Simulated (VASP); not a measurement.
Set up this calculation in VASP 6.6.1, as the native input.

* Task: single point
* Functional: LDA
* Potentials or basis: VASP PAW LDA potentials, release 64 (Cu, Pd)
* Cutoff: 520 eV
* k mesh: 5 × 5 × 5
* Occupations: fermi-dirac, width 0.08 eV
* Spin: no spin polarisation
* Dipole correction: no
* Further INCAR settings: ALGO = Normal; EDIFF = 1e-06; NBANDS = 30

The structure of Cu3Pd lies in POSCAR:

```
Cu3Pd
1.0
    3.6970000000      0.0000000000      0.0000000000
    0.0000000000      3.6970000000      0.0000000000
    0.0000000000      0.0000000000      3.6590000000
Cu Pd
3 1
Direct
    0.0051728428      0.4939145253      0.4989775895
    0.4947892886      0.0035009467      0.5007543045
    0.4974187179      0.5048655667      0.0000522001
    0.0015639708     -0.0013621856      0.0001287237
```

The input as run:

INCAR

```
  ALGO = Normal
  EDIFF = 1E-6
  ENCUT = 520
  ISIF = 2
  ISMEAR = -1
  LASPH = True
  LCHARG = True
  LELF = True
  LREAL = False
  LVHAR = True
  LWAVE = False
  NBANDS = 30
  NELM = 100
  PREC = Accurate
  SIGMA = 0.08
```

KPOINTS

```
k-points
0
Gamma
  5 5 5
```

Potentials or basis: VASP PAW LDA potentials, release 64 (Cu, Pd).

Command:

```sh
$ cat potpaw_LDA.64/Cu/POTCAR potpaw_LDA.64/Pd/POTCAR > POTCAR
$ mpirun -np 1 vasp_std > vasp.out
```

Results of the run:

```yaml
Pressure: -9.1 GPa
Largest_force: 0.207 eV/Å
Band_gap_on_the_k_mesh: zero (an odd number of electrons rules out a gap without spin polarisation)
```

Caveat: the cell stands under tension.

It took 2.2 min on 1 thread of Intel(R) Xeon(R) Platinum 8488C (Sapphire Rapids) (shared host), peak memory 0.2 GiB.
